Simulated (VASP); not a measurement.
# Ho (Fm-3m) in VASP: single point with PBEsol

Aim: the single point of Ho with PBEsol.

All numbers are computed with VASP 6.6.1; they aren't measurements. Logs are shortened: lines on timing, memory, paths and dates and some standing lists are left out, and cuts for length are marked.

**1. The cell of the first run**

Symmetry: Fm-3m, No. 225, cubic system. Conventional cell: a = 5.003 Å, b = 5.003 Å, c = 5.003 Å, α = 90.00°, β = 90.00°, γ = 90.00°. Ho (site symmetry m-3m) has 12 Ho at 3.54 Å within 4.6 Å.

This isn't the form of Ho at room conditions, which is hcp.

**2. Single point, PBEsol, collinear spin, ferromagnetic start**

INCAR reads:

```
PREC = Accurate
ENCUT = 600
EDIFF = 1E-6
ISMEAR = -1
SIGMA = 0.1
LREAL = False
LASPH = True
NELM = 200
ALGO = Normal
ISIF = 2
LWAVE = False
LCHARG = False
ISPIN = 2
MAGMOM = 4
LORBIT = 11
LMAXMIX = 6
GGA = PS
NBANDS = 20
GGA_COMPAT = False
```

KPOINTS reads:

```
Automatic mesh
0
Gamma
  7 7 7
```

POSCAR reads:

```
Ho
1.0
    0.0000000000      2.5016444563      2.5016444563
    2.5016444563      0.0000000000      2.5016444563
    2.5016444563      2.5016444563      0.0000000000
Ho
1
Direct
    0.0000000000      0.0000000000      0.0000000000
```

Potentials or basis: VASP PAW PBE potentials, release 64 (Ho).

Launch:

```
cat potpaw_PBE.64/Ho/POTCAR > POTCAR
mpirun -np 1 vasp_std > vasp.out
```

OUTCAR:

```text
PREC = Accurate
   ENCUT = 600
   EDIFF = 1E-6
   ISMEAR = -1
   LREAL = False
   LASPH = True
   NELM = 200
   ISIF = 2
   ISPIN = 2
   LORBIT = 11
   GGA = PS

 ion  position               nearest neighbor table
   1  0.000  0.000  0.000-

  LATTYP: Found a face centered cubic cell.
 ALAT       =     5.0032889126

  Lattice vectors:

 A1 = (   0.0000000000,   2.5016444563,   2.5016444563)
 A2 = (   2.5016444563,   0.0000000000,   2.5016444563)
 A3 = (   2.5016444563,   2.5016444563,   0.0000000000)

Analysis of symmetry for initial positions (statically):
=====================================================================
 Subroutine PRICEL returns:
 Original cell was already a primitive cell.

 Routine SETGRP: Setting up the symmetry group for a
 face centered cubic supercell.

 Subroutine GETGRP returns: Found 48 space group operations
 (whereof 48 operations were pure point group operations)
 out of a pool of 48 trial point group operations.

The static configuration has the point symmetry O_h .

Analysis of symmetry for dynamics (positions and initial velocities):
=====================================================================
 Subroutine PRICEL returns:
 Original cell was already a primitive cell.

 Routine SETGRP: Setting up the symmetry group for a
 face centered cubic supercell.

 Subroutine GETGRP returns: Found 48 space group operations
 (whereof 48 operations were pure point group operations)
 out of a pool of 48 trial point group operations.

The dynamic configuration has the point symmetry O_h .

Analysis of structural, dynamic, and magnetic symmetry:
=====================================================================
 Subroutine PRICEL returns:
 Original cell was already a primitive cell.

 Routine SETGRP: Setting up the symmetry group for a
 face centered cubic supercell.

 Subroutine GETGRP returns: Found 48 space group operations
 (whereof 48 operations were pure point group operations)
 out of a pool of 48 trial point group operations.

The overall configuration has the point symmetry O_h .

 Subroutine INISYM returns: Found 48 space group operations
 (whereof 48 operations are pure point group operations),
 and found     1 'primitive' translations

----------------------------------------------------------------------------------------

                                     Primitive cell

  volume of cell :      31.3117

  direct lattice vectors                    reciprocal lattice vectors
     0.000000000  2.501644456  2.501644456    -0.199868530  0.199868530  0.199868530
     2.501644456  0.000000000  2.501644456     0.199868530 -0.199868530  0.199868530
     2.501644456  2.501644456  0.000000000     0.199868530  0.199868530 -0.199868530

  length of vectors
     3.537859518  3.537859518  3.537859518     0.346182449  0.346182449  0.346182449

  position of ions in fractional coordinates (direct lattice)
     0.000000000  0.000000000  0.000000000

  ion indices of the primitive-cell ions
   primitive index   ion index
                 1           1

----------------------------------------------------------------------------------------

 KPOINTS: Automatic mesh

Automatic generation of k-mesh.
 Grid dimensions read from file:
 generate k-points for:    7    7    7

 Generating k-lattice:

  Cartesian coordinates                     Fractional coordinates (reciprocal lattice)
    -0.028552647  0.028552647  0.028552647     0.142857143  0.000000000  0.000000000
     0.028552647 -0.028552647  0.028552647     0.000000000  0.142857143  0.000000000
     0.028552647  0.028552647 -0.028552647     0.000000000  0.000000000  0.142857143

  Length of vectors
     0.049454636  0.049454636  0.049454636

  Shift w.r.t. Gamma in fractional coordinates (k-lattice)
     0.000000000  0.000000000  0.000000000

 Subroutine IBZKPT returns following result:
 ===========================================

 Found     20 irreducible k-points:

 Following reciprocal coordinates:
            Coordinates               Weight
  0.000000  0.000000  0.000000      1.000000
  0.142857  0.000000  0.000000      8.000000
  0.285714  0.000000  0.000000      8.000000
  0.428571  0.000000  0.000000      8.000000
  0.142857  0.142857  0.000000      6.000000
  0.285714  0.142857  0.000000     24.000000
[... 12 lines left out ...]
 -0.428571  0.428571  0.142857     24.000000
 -0.285714  0.428571  0.142857     24.000000
   k-points           NKPTS =     20   k-points in BZ     NKDIM =     20   number of bands    NBANDS=     20
   number of dos      NEDOS =    301   number of ions     NIONS =      1
   total plane-waves  NPLWV =  21952
   dimension x,y,z NGX =    28 NGY =   28 NGZ =   28
   dimension x,y,z NGXF=    56 NGYF=   56 NGZF=   56
   ions per type =               1
   NGX,Y,Z   is equivalent  to a cutoff of  13.16, 13.16, 13.16 a.u.
   NGXF,Y,Z  is equivalent  to a cutoff of  26.31, 26.31, 26.31 a.u.
 SYSTEM =  unknown system
   PREC   = accura    normal or accurate (medium, high low for compatibility)
   ISTART =      0    job   : 0-new  1-cont  2-samecut
   ICHARG =      2    charge: 1-file 2-atom 10-const
   ISPIN  =      2    spin polarized calculation?
   LNONCOLLINEAR =      F non collinear calculations
   LSORBIT =      F    spin-orbit coupling
   LASPH  =      T    aspherical Exc in radial PAW
   ENCUT  =  600.0 eV  44.10 Ry    6.64 a.u.   7.07  7.07  7.07*2*pi/ulx,y,z
   NELM   =    200;   NELMIN=  2; NELMDL= -5     # of ELM steps
   EDIFF  = 0.1E-05   stopping-criterion for ELM
   LREAL  =      F    real-space projection
   EDIFFG = 0.1E-04   stopping-criterion for IOM
   NSW    =      0    number of steps for IOM
   IBRION =     -1    ionic relax: 0-MD 1-quasi-New 2-CG
   NFREE  =      0    steps in history (QN), initial steepest desc. (CG)
   ISIF   =      2    stress and relaxation
   ISYM   =      2    0-nonsym 1-usesym 2-fastsym
   POTIM  = 0.5000    time-step for ionic-motion
   TEBEG  =    0.0;   TEEND  =   0.0 temperature during run
   PSTRESS=    0.0 pullay stress
   NELECT =      21.0000    total number of electrons
   NUPDOWN=      -1.0000    fix difference up-down
   EMIN   =  10.00;   EMAX   =-10.00  energy-range for DOS
   EFERMI =   0.00;   METHOD = LEGACY
   ISMEAR =    -1;   SIGMA  =   0.10  broadening in eV -4-tet -1-fermi 0-gaus
   EFERMI_NEDOS =   21; number of points for ismear=-14 and -15
   IALGO  =     38    algorithm
   IMIX   =      4    mixing-type and parameters
     AMIX     =   0.40;   BMIX     =  1.00
     AMIX_MAG =   1.60;   BMIX_MAG =  1.00
  volume/ion in A,a.u.               =      31.31       211.30
  Fermi-wavevector in a.u.,A,eV,Ry     =   1.432998  2.707974 27.939348  2.053484
  Thomas-Fermi vector in A             =   2.552565
   LORBIT       =     11    0 simple, 1 ext, 2 COOP (PROOUT), +10 PAW based schemes
   GGA     = PS    functional components
   LHFCALC =     F    Hartree Fock is set to
   AEXX    =    0.0000 exact exchange contribution
   IVDW    =     0    specifies the selected vdW correction
   LEPSILON=     F    determine dielectric tensor
   LRPA    =     F    only Hartree local field effects (RPA)
 spin polarized calculation
  energy-cutoff  :      600.00
  volume of cell :       31.31
 maximum number of plane-waves:      1059
   NGX = 15   NGY = 15   NGZ = 15

 number of electron      21.0000006 magnetization       3.6486909

 Free energy of the ion-electron system (eV)
  ---------------------------------------------------
  ext. energy  EPLUGINS =         0.00000000
  ---------------------------------------------------
  free energy    TOTEN  =        -6.72113810 eV

  energy without entropy =       -6.56118389  energy(sigma->0) =       -6.64116099

 E-fermi :   2.4468     XC(G=0): -10.2646

 val. band max:        2.4420410873   @ k =  -0.2857   0.4286   0.1429
 cond. band min:       2.4972219661   @ k =  -0.2857   0.4286   0.1429
 fundamental gap:      0.0551808788
 Fermi energy:         2.4468240724

 spin component 1

 k-point     1 :       0.0000    0.0000    0.0000
  band No.  band energies     occupation
      1     -45.7468      1.00000
      2     -20.4049      1.00000
      3     -20.4049      1.00000
      4     -20.4048      1.00000
      5      -2.8041      1.00000
      6      -0.5929      1.00000
[... 12 lines left out ...]
     19      15.6324      0.00000
     20      15.6324      0.00000

 k-point     2 :       0.1429    0.0000    0.0000
  band No.  band energies     occupation
      1     -45.7373      1.00000
      2     -20.5376      1.00000
      3     -20.4216      1.00000
      4     -20.4216      1.00000
      5      -2.2533      1.00000
      6      -0.6186      1.00000
[... 12 lines left out ...]
     19      14.0548      0.00000
     20      16.7449      0.00000

 k-point     3 :       0.2857    0.0000    0.0000
  band No.  band energies     occupation
      1     -45.7161      1.00000
      2     -20.8233      1.00000
      3     -20.4591      1.00000
      4     -20.4591      1.00000
      5      -0.9255      1.00000
      6      -0.6686      1.00000
[... 12 lines left out ...]
     19      15.0521      0.00000
     20      18.2294      0.00000

 k-point     4 :       0.4286    0.0000    0.0000
  band No.  band energies     occupation
      1     -45.6990      1.00000
      2     -21.0411      1.00000
      3     -20.4888      1.00000
      4     -20.4888      1.00000
      5      -0.7025      1.00000
      6      -0.7024      1.00000
[... 334 lines left out ...]
     19      14.2099      0.00000
     20      14.8779      0.00000

 k-point    19 :      -0.4286    0.4286    0.1429
  band No.  band energies     occupation
      1     -45.6826      1.00000
      2     -20.9504      1.00000
      3     -20.7059      1.00000
      4     -20.6296      1.00000
      5      -0.7151      1.00000
      6      -0.6926      1.00000
[... 12 lines left out ...]
     19      11.9923      0.00000
     20      14.6116      0.00000

 k-point    20 :      -0.2857    0.4286    0.1429
  band No.  band energies     occupation
      1     -45.6812      1.00000
      2     -20.8674      1.00000
      3     -20.8274      1.00000
      4     -20.6189      1.00000
      5      -0.7252      1.00000
      6      -0.7009      1.00000
[... 12 lines left out ...]
     19      12.2328      0.00000
     20      14.7297      0.00000
 Fermi energy:         2.4468240724

 spin component 2

 k-point     1 :       0.0000    0.0000    0.0000
  band No.  band energies     occupation
      1     -44.1783      1.00000
      2     -19.2490      1.00000
      3     -19.2490      1.00000
      4     -19.2490      1.00000
      5      -2.5494      1.00000
      6       1.7200      0.99930
[... 12 lines left out ...]
     19      15.8256      0.00000
     20      15.8256      0.00000

 k-point     2 :       0.1429    0.0000    0.0000
  band No.  band energies     occupation
      1     -44.1676      1.00000
      2     -19.3977      1.00000
      3     -19.2674      1.00000
      4     -19.2673      1.00000
      5      -1.9855      1.00000
      6       1.7249      0.99927
[... 12 lines left out ...]
     19      14.3028      0.00000
     20      16.9691      0.00000

 k-point     3 :       0.2857    0.0000    0.0000
  band No.  band energies     occupation
      1     -44.1436      1.00000
      2     -19.7156      1.00000
      3     -19.3082      1.00000
      4     -19.3082      1.00000
      5      -0.6327      1.00000
      6       1.7681      0.99887
[... 12 lines left out ...]
     19      15.5761      0.00000
     20      18.4948      0.00000

 k-point     4 :       0.4286    0.0000    0.0000
  band No.  band energies     occupation
      1     -44.1242      1.00000
      2     -19.9564      1.00000
      3     -19.3405      1.00000
      4     -19.3405      1.00000
      5       0.4359      1.00000
      6       1.8592      0.99720
[... 337 lines left out ...]
 k-point    19 :      -0.4286    0.4286    0.1429
  band No.  band energies     occupation
      1     -44.1057      1.00000
      2     -19.8537      1.00000
      3     -19.5817      1.00000
      4     -19.4971      1.00000
      5       1.4031      0.99997
      6       1.9227      0.99474
[... 12 lines left out ...]
     19      12.4962      0.00000
     20      15.1228      0.00000

 k-point    20 :      -0.2857    0.4286    0.1429
  band No.  band energies     occupation
      1     -44.1041      1.00000
      2     -19.7614      1.00000
      3     -19.7174      1.00000
      4     -19.4852      1.00000
      5       1.8502      0.99744
      6       1.9609      0.99230
[... 12 lines left out ...]
     19      12.7606      0.00000
     20      15.2229      0.00000

------------------------ aborting loop because EDIFF is reached ----------------------------------------

  FORCE on cell =-STRESS in cart. coord.  units (eV):
  Direction    XX          YY          ZZ          XY          YZ          ZX
  --------------------------------------------------------------------------------------
  -------------------------------------------------------------------------------------
  Total        0.0087886      0.0087886      0.0087886     -0.0000000      0.0000000     -0.0000000
  in kB        0.4497025      0.4497025      0.4497025     -0.0000000      0.0000000     -0.0000000
  external PRESSURE =       0.4497025 kB  Pullay stress =       0.0000000 kB

 VOLUME and BASIS-vectors are now :
 -----------------------------------------------------------------------------
  energy-cutoff  :      600.00
  volume of cell :       31.31
      direct lattice vectors                 reciprocal lattice vectors
     0.000000000  2.501644456  2.501644456    -0.199868530  0.199868530  0.199868530
     2.501644456  0.000000000  2.501644456     0.199868530 -0.199868530  0.199868530
     2.501644456  2.501644456  0.000000000     0.199868530  0.199868530 -0.199868530

 POSITION                                       TOTAL-FORCE (eV/Angst)
 -----------------------------------------------------------------------------------
      0.00000      0.00000      0.00000         0.000000      0.000000      0.000000
 -----------------------------------------------------------------------------------
    total drift:                               -0.000000     -0.000000     -0.000000

  FREE ENERGIE OF THE ION-ELECTRON SYSTEM (eV)
  ---------------------------------------------------
  free  energy   TOTEN  =        -6.7211380980 eV

  energy  without entropy=       -6.5611838890  energy(sigma->0) =       -6.64116099

 total charge

# of ion       s       p       d       f       tot
--------------------------------------------------
    1        2.126   5.693   0.429  10.304  18.552

 magnetization (x)

# of ion       s       p       d       f       tot
--------------------------------------------------
    1        0.005  -0.021   0.059   3.476   3.518
```

Run time: 2.1 min. Hardware: 1 thread of Intel Xeon 8481C, shared host; peak memory 0.2 GiB.

What came out:

- Free energy: -6.7211 eV
- Pressure: 0.0 GPa
- Net moment: 3.65 μB per cell
- Site moments: Ho +3.52 μB
- Valence electrons inside the program's atomic spheres: Ho 18.55

Levels at points of the mesh, in eV from the Fermi level:
Spin up:
| k point | band 9 | band 10 | band 11 | band 12 | band 13 | band 14 | band 15 | band 16 |
| --- | --- | --- | --- | --- | --- | --- | --- | --- |
| (0.00, 0.00, 0.00) | -2.46 | -2.38 | -2.38 | -2.38 | 2.23 | 2.23 | 2.23 | 4.69 |
Spin down:
| k point | band 6 | band 7 | band 8 | band 9 | band 10 | band 11 | band 12 | band 13 |
| --- | --- | --- | --- | --- | --- | --- | --- | --- |
| (0.00, 0.00, 0.00) | -0.73 | -0.26 | -0.26 | -0.26 | 0.63 | 0.63 | 0.63 | 2.69 |

Caveat: the magnetic or orbital state may not be the lowest; the PAW data sets were made with another functional, which shifts forces and pressure a little; spin-orbit coupling is left out, which moves the levels of the heavy elements; semilocal functionals describe open f shells poorly, which spoils levels, moments and volumes.
